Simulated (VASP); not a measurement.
# SiC (P6_3mc) in VASP: a series of runs

SiC is run at these levels: LDA; tasks: single point, relaxation of cell and atoms.

All numbers are computed with VASP 6.6.1; they aren't measurements. Logs are shortened: lines on timing, memory, paths and dates and some standing lists are left out, and cuts for length are marked.

### Step 1. The cell of the first run

It takes space group P6_3mc (No. 186, hexagonal). Conventional cell: a = 3.056 Å, b = 3.056 Å, c = 5.016 Å, α = 90.00°, β = 90.00°, γ = 120.00°. Si (site symmetry 3m) has 4 C at 1.87 to 1.89 Å within 2.5 Å. C (site symmetry 3m) has 4 Si at 1.87 to 1.89 Å within 2.5 Å.

### Step 2. Single point, LDA

INCAR reads:

```
SYSTEM = SiC
  PREC = Accurate
  ENCUT = 600
  EDIFF = 1E-6
  ISMEAR = 0
  SIGMA = 0.02
  LREAL = .False.
  LASPH = .True.
  NELM = 120
  ALGO = Normal
  ISIF = 2
  LWAVE = .False.
  LCHARG = .False.
  NBANDS = 16
  GGA_COMPAT = .False.
```

KPOINTS reads:

```
Automatic mesh
0
Gamma
  12 12 6
  0 0 0
```

POSCAR reads:

```
SiC
1.0
    3.0561890844      0.0000000000      0.0000000000
   -1.5280945422      2.6467373858      0.0000000000
    0.0000000000      0.0000000000      5.0161734138
Si C
2 2
Direct
    0.3333333333      0.6666666667      0.0046041262
    0.6666666667      0.3333333333      0.5046041262
    0.3333333333      0.6666666667      0.3803958738
    0.6666666667      0.3333333333      0.8803958738
```

Potentials or basis: VASP PAW LDA potentials, release 64 (Si, C).

Command:

```
$ cat potpaw_LDA.64/Si/POTCAR potpaw_LDA.64/C/POTCAR > POTCAR
$ mpirun -np 1 vasp_std > vasp.out
```

OUTCAR:

```text
SYSTEM = SiC
   PREC = Accurate
   ENCUT = 600
   EDIFF = 1E-6
   ISMEAR = 0
   LREAL = .False.
   LASPH = .True.
   NELM = 120
   ISIF = 2

 ion  position               nearest neighbor table
   1  0.333  0.667  0.005-   4 1.87   4 1.87   4 1.87   3 1.89   2 3.07   2 3.07   2 3.07   2 3.07
                             2 3.07   2 3.07
   2  0.667  0.333  0.505-   3 1.87   3 1.87   3 1.87   4 1.89   1 3.07   1 3.07   1 3.07   1 3.07
                             1 3.07   1 3.07
   3  0.333  0.667  0.380-   2 1.87   2 1.87   2 1.87   1 1.89
   4  0.667  0.333  0.880-   1 1.87   1 1.87   1 1.87   2 1.89

  LATTYP: Found a hexagonal cell.
 ALAT       =     3.0561890844
 C/A-ratio  =     1.6413164485

  Lattice vectors:

 A1 = (   3.0561890844,   0.0000000000,   0.0000000000)
 A2 = (  -1.5280945422,   2.6467373858,   0.0000000000)
 A3 = (   0.0000000000,   0.0000000000,   5.0161734138)

Analysis of symmetry for initial positions (statically):
=====================================================================
 Subroutine PRICEL returns:
 Original cell was already a primitive cell.

 Routine SETGRP: Setting up the symmetry group for a
 hexagonal supercell.

 Subroutine GETGRP returns: Found 12 space group operations
 (whereof  6 operations were pure point group operations)
 out of a pool of 24 trial point group operations.

The static configuration has the point symmetry C_3v.
 The point group associated with its full space group is C_6v.

Analysis of symmetry for dynamics (positions and initial velocities):
=====================================================================
 Subroutine PRICEL returns:
 Original cell was already a primitive cell.

 Routine SETGRP: Setting up the symmetry group for a
 hexagonal supercell.

 Subroutine GETGRP returns: Found 12 space group operations
 (whereof  6 operations were pure point group operations)
 out of a pool of 24 trial point group operations.

The dynamic configuration has the point symmetry C_3v.
 The point group associated with its full space group is C_6v.

 Subroutine INISYM returns: Found 12 space group operations
 (whereof  6 operations are pure point group operations),
 and found     1 'primitive' translations

----------------------------------------------------------------------------------------

                                     Primitive cell

  volume of cell :      40.5755

  direct lattice vectors                    reciprocal lattice vectors
     3.056189084  0.000000000  0.000000000     0.327204886  0.188911829  0.000000000
    -1.528094542  2.646737386  0.000000000     0.000000000  0.377823658  0.000000000
     0.000000000  0.000000000  5.016173414     0.000000000  0.000000000  0.199355149

  length of vectors
     3.056189084  3.056189084  5.016173414     0.377823658  0.377823658  0.199355149

  position of ions in fractional coordinates (direct lattice)
     0.333333333  0.666666667  0.004604126
     0.666666667  0.333333333  0.504604126
     0.333333333  0.666666667  0.380395874
     0.666666667  0.333333333  0.880395874

  ion indices of the primitive-cell ions
   primitive index   ion index
                 1           1
                 2           2
                 3           3
                 4           4

----------------------------------------------------------------------------------------

 KPOINTS: Automatic mesh

Automatic generation of k-mesh.
 Grid dimensions read from file:
 generate k-points for:   12   12    6

 Generating k-lattice:

  Cartesian coordinates                     Fractional coordinates (reciprocal lattice)
     0.027267074  0.015742652  0.000000000     0.083333333  0.000000000  0.000000000
     0.000000000  0.031485305  0.000000000     0.000000000  0.083333333  0.000000000
     0.000000000  0.000000000  0.033225858     0.000000000  0.000000000  0.166666667

  Length of vectors
     0.031485305  0.031485305  0.033225858

  Shift w.r.t. Gamma in fractional coordinates (k-lattice)
     0.000000000  0.000000000  0.000000000

 Subroutine IBZKPT returns following result:
 ===========================================

 Found     76 irreducible k-points:

 Following reciprocal coordinates:
            Coordinates               Weight
  0.000000  0.000000  0.000000      1.000000
  0.083333  0.000000  0.000000      6.000000
  0.166667  0.000000  0.000000      6.000000
  0.250000  0.000000  0.000000      6.000000
  0.333333  0.000000  0.000000      6.000000
  0.416667  0.000000  0.000000      6.000000
[... 16 lines left out ...]
  0.250000  0.000000  0.166667     12.000000
  0.333333  0.000000  0.166667     12.000000
 [... further k-points ...]
   k-points           NKPTS =     76   k-points in BZ     NKDIM =     76   number of bands    NBANDS=     16
   number of dos      NEDOS =    301   number of ions     NIONS =      4
   total plane-waves  NPLWV =  23040
   dimension x,y,z NGX =    24 NGY =   24 NGZ =   40
   dimension x,y,z NGXF=    48 NGYF=   48 NGZF=   80
   ions per type =               2   2
   NGX,Y,Z   is equivalent  to a cutoff of  13.06, 13.06, 13.26 a.u.
   NGXF,Y,Z  is equivalent  to a cutoff of  26.11, 26.11, 26.51 a.u.
 SYSTEM =  SiC
   PREC   = accura    normal or accurate (medium, high low for compatibility)
   ISTART =      0    job   : 0-new  1-cont  2-samecut
   ICHARG =      2    charge: 1-file 2-atom 10-const
   ISPIN  =      1    spin polarized calculation?
   LNONCOLLINEAR =      F non collinear calculations
   LSORBIT =      F    spin-orbit coupling
   LASPH  =      T    aspherical Exc in radial PAW
   ENCUT  =  600.0 eV  44.10 Ry    6.64 a.u.   6.10  6.10 10.02*2*pi/ulx,y,z
   NELM   =    120;   NELMIN=  2; NELMDL= -5     # of ELM steps
   EDIFF  = 0.1E-05   stopping-criterion for ELM
   LREAL  =      F    real-space projection
   EDIFFG = 0.1E-04   stopping-criterion for IOM
   NSW    =      0    number of steps for IOM
   IBRION =     -1    ionic relax: 0-MD 1-quasi-New 2-CG
   NFREE  =      0    steps in history (QN), initial steepest desc. (CG)
   ISIF   =      2    stress and relaxation
   ISYM   =      2    0-nonsym 1-usesym 2-fastsym
   POTIM  = 0.5000    time-step for ionic-motion
   TEBEG  =    0.0;   TEEND  =   0.0 temperature during run
   PSTRESS=    0.0 pullay stress
   NELECT =      16.0000    total number of electrons
   NUPDOWN=      -1.0000    fix difference up-down
   EMIN   =  10.00;   EMAX   =-10.00  energy-range for DOS
   EFERMI =   0.00;   METHOD = LEGACY
   ISMEAR =     0;   SIGMA  =   0.02  broadening in eV -4-tet -1-fermi 0-gaus
   EFERMI_NEDOS =   21; number of points for ismear=-14 and -15
   IALGO  =     38    algorithm
   IMIX   =      4    mixing-type and parameters
     AMIX     =   0.40;   BMIX     =  1.00
     AMIX_MAG =   1.60;   BMIX_MAG =  1.00
  volume/ion in A,a.u.               =      10.14        68.45
  Fermi-wavevector in a.u.,A,eV,Ry     =   1.200495  2.268606 19.608550  1.441188
  Thomas-Fermi vector in A             =   2.336329
   LORBIT       =      0    0 simple, 1 ext, 2 COOP (PROOUT), +10 PAW based schemes
   GGA     = CA    functional components
   LHFCALC =     F    Hartree Fock is set to
   AEXX    =    0.0000 exact exchange contribution
   IVDW    =     0    specifies the selected vdW correction
   LEPSILON=     F    determine dielectric tensor
   LRPA    =     F    only Hartree local field effects (RPA)
 non-spin polarized calculation
 Gauss-broadening in eV      SIGMA  =   0.02
  energy-cutoff  :      600.00
  volume of cell :       40.58
 maximum number of plane-waves:      1377
   NGX = 13   NGY = 13   NGZ = 21

 number of electron      15.9999998 magnetization

 Free energy of the ion-electron system (eV)
  ---------------------------------------------------
  ext. energy  EPLUGINS =         0.00000000
  ---------------------------------------------------
  free energy    TOTEN  =       -33.28016354 eV

  energy without entropy =      -33.28016354  energy(sigma->0) =      -33.28016354

 E-fermi :   8.5153     XC(G=0): -11.6331

 val. band max:        8.4352881590   @ k =   0.0000   0.0000   0.0000
 cond. band min:      10.5500119171   @ k =   0.3333   0.3333   0.0000
 fundamental gap:      2.1147237581
 Fermi energy:         8.5153479921

 k-point     1 :       0.0000    0.0000    0.0000
  band No.  band energies     occupation
      1      -7.1987      2.00000
      2      -3.5095      2.00000
      3      -0.3940      2.00000
      4       7.1106      2.00000
      5       7.1106      2.00000
      6       8.3192      2.00000
[... 8 lines left out ...]
     15      17.4166      0.00000
     16      19.7517      0.00000

 k-point     2 :       0.0833    0.0000    0.0000
  band No.  band energies     occupation
      1      -7.0759      2.00000
      2      -3.4041      2.00000
      3      -0.2801      2.00000
      4       6.4231      2.00000
      5       6.8942      2.00000
      6       7.9838      2.00000
[... 8 lines left out ...]
     15      17.7178      0.00000
     16      18.8332      0.00000

 k-point     3 :       0.1667    0.0000    0.0000
  band No.  band energies     occupation
      1      -6.7105      2.00000
      2      -3.0962      2.00000
      3       0.0535      2.00000
      4       4.9177      2.00000
      5       6.4071      2.00000
      6       6.8835      2.00000
[... 8 lines left out ...]
     15      18.0195      0.00000
     16      18.3552      0.00000

 k-point     4 :       0.2500    0.0000    0.0000
  band No.  band energies     occupation
      1      -6.1130      2.00000
      2      -2.6213      2.00000
      3       0.5644      2.00000
      4       3.2594      2.00000
      5       5.5012      2.00000
      6       5.8805      2.00000
[... 8 lines left out ...]
     15      18.5320      0.00000
     16      19.2466      0.00000
[... 324 lines left out ...]
 k-point    22 :       0.1667    0.0000    0.1667
  band No.  band energies     occupation
      1      -6.5737      2.00000
      2      -3.6549      2.00000
      3       0.8113      2.00000
      4       5.0395      2.00000
      5       6.4989      2.00000
      6       6.5000      2.00000
[... 8 lines left out ...]
     15      18.2053      0.00000
     16      18.7270      0.00000

 k-point    23 :       0.2500    0.0000    0.1667
  band No.  band energies     occupation
      1      -5.9783      2.00000
      2      -3.1413      2.00000
      3       1.2060      2.00000
      4       3.4603      2.00000
      5       5.1064      2.00000
      6       5.9794      2.00000
[... 8 lines left out ...]
     15      19.2139      0.00000
     16      19.2855      0.00000

 k-point    24 :       0.3333    0.0000    0.1667
  band No.  band energies     occupation
      1      -5.1788      2.00000
      2      -2.5262      2.00000
      3       1.0625      2.00000
      4       2.6972      2.00000
      5       3.6570      2.00000
      6       5.5490      2.00000
[... 8 lines left out ...]
     15      19.8026      0.00000
     16      20.5085      0.00000

 [... further k-points ...]

------------------------ aborting loop because EDIFF is reached ----------------------------------------

  FORCE on cell =-STRESS in cart. coord.  units (eV):
  Direction    XX          YY          ZZ          XY          YZ          ZX
  --------------------------------------------------------------------------------------
  -------------------------------------------------------------------------------------
  Total        0.0665216      0.0665216      0.0588628     -0.0000000      0.0000000      0.0000000
  in kB        2.6266960      2.6266960      2.3242770     -0.0000000      0.0000000      0.0000000
  external PRESSURE =       2.5258897 kB  Pullay stress =       0.0000000 kB

 VOLUME and BASIS-vectors are now :
 -----------------------------------------------------------------------------
  energy-cutoff  :      600.00
  volume of cell :       40.58
      direct lattice vectors                 reciprocal lattice vectors
     3.056189084  0.000000000  0.000000000     0.327204886  0.188911829  0.000000000
    -1.528094542  2.646737386  0.000000000     0.000000000  0.377823658  0.000000000
     0.000000000  0.000000000  5.016173414     0.000000000  0.000000000  0.199355149

 POSITION                                       TOTAL-FORCE (eV/Angst)
 -----------------------------------------------------------------------------------
     -0.00000      1.76449      0.02310        -0.000000      0.000000     -0.000072
      1.52809      0.88225      2.53118         0.000000     -0.000000     -0.000072
     -0.00000      1.76449      1.90813         0.000000      0.000000      0.000072
      1.52809      0.88225      4.41622        -0.000000      0.000000      0.000072
 -----------------------------------------------------------------------------------
    total drift:                               -0.000000      0.000000     -0.000119

  FREE ENERGIE OF THE ION-ELECTRON SYSTEM (eV)
  ---------------------------------------------------
  free  energy   TOTEN  =       -33.2801635422 eV

  energy  without entropy=      -33.2801635422  energy(sigma->0) =      -33.28016354
```

Wall time 45 s (1 thread of Intel Xeon 8481C, shared host); peak memory 0.17 GiB.

Results:

```
Free energy            : -33.2802 eV
Pressure               : 0.3 GPa
Band gap on the k mesh : 2.11 eV (least direct gap 3.91 eV)
```

Levels at points of the mesh, in eV from the valence-band top:
```csv
k point,band 5,band 6,band 7,band 8,band 9,band 10,band 11,band 12
"(0.00, 0.00, 0.00)",-1.32,-0.12,0.00,0.00,4.93,6.42,6.67,6.67
"(0.50, 0.00, 0.00)",-5.51,-3.37,-3.36,-1.20,2.71,4.16,6.96,7.11
"(0.00, 0.00, 0.50)",-0.72,-0.72,-0.72,-0.72,6.00,6.00,7.35,7.35
"(0.50, 0.00, 0.50)",-2.48,-2.48,-2.35,-2.35,3.25,3.25,5.23,5.23
```

(Continued in part 2 of 2.)
